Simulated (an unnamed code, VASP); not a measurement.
## One calculation of H2CSF4, two programs

```
CELL_PARAMETERS angstrom
9.22557 0.00000 0.00000
0.00000 9.22557 0.00000
0.00000 0.00000 9.22557
ATOMIC_POSITIONS crystal
S 0.38128 0.66382 0.43227
S 0.66737 0.05255 0.79840
S 0.12178 0.11075 0.97430
S 0.95782 0.43192 0.50215
H 0.28597 0.57890 0.36310
H 0.41013 0.56358 0.53327
H 0.79141 0.10602 0.85166
H 0.64583 0.96571 0.91275
H 0.04191 0.06140 0.86356
H 0.24743 0.08437 0.90650
H 0.00593 0.36581 0.38217
H 0.01616 0.33258 0.59050
C 0.51177 0.31233 0.21124
C 0.54014 0.66478 0.87101
C 0.95976 0.98584 0.45708
C 0.12013 0.55578 0.03732
F 0.37479 0.34168 0.24495
F 0.57439 0.43047 0.15757
F 0.58235 0.27010 0.32954
F 0.51555 0.20708 0.11292
F 0.59982 0.76957 0.94985
F 0.46603 0.57617 0.95711
F 0.45113 0.72270 0.77363
F 0.64359 0.59068 0.80343
F 0.02246 0.08560 0.54000
F 0.84982 0.92615 0.52857
F 0.91075 0.04755 0.33645
F 0.05598 0.88407 0.42329
F 0.18727 0.58690 0.16094
F 0.99650 0.48745 0.06569
F 0.09229 0.67771 0.96577
F 0.20446 0.47108 0.95686
```

Alike in both runs: task relaxation of the atoms; functional PBE; k mesh 1 × 1 × 1; occupations fermi-dirac, width 0.02 eV; no spin polarisation.

|  | VASP | unnamed code |
| --- | --- | --- |
| version | VASP 6.6.1 | unnamed code |
| potentials or method | VASP PAW PBE potentials, release 64 (S, H, C, F) | scalar-relativistic, plane waves, PAW |
| plane-wave cutoff (eV) | 520 | 420 |
| valence electrons in the cell | 160 | 160 |

|  | VASP | unnamed code | unnamed code less VASP |
| --- | --- | --- | --- |
| gap on the k mesh at the Fermi level, each at its own relaxed structure (eV) | 4.01 | 4.06 | +0.048 |

The unnamed code's warnings: xc potential rough in thin density.

Run times:

- unnamed code: 16 s of wall time on 1 thread of an AMD EPYC 9R45 (Zen 5), started by `dft run input.yaml --threads 1 --pin off --max-ram 3072MiB --backend cpu --events-out ev --progress --plain --runs-dir out`.

Each run was timed once on a shared host, so it is rough. The unnamed code's time covers its whole relaxation, of 5 steps. The unnamed code was a development build.
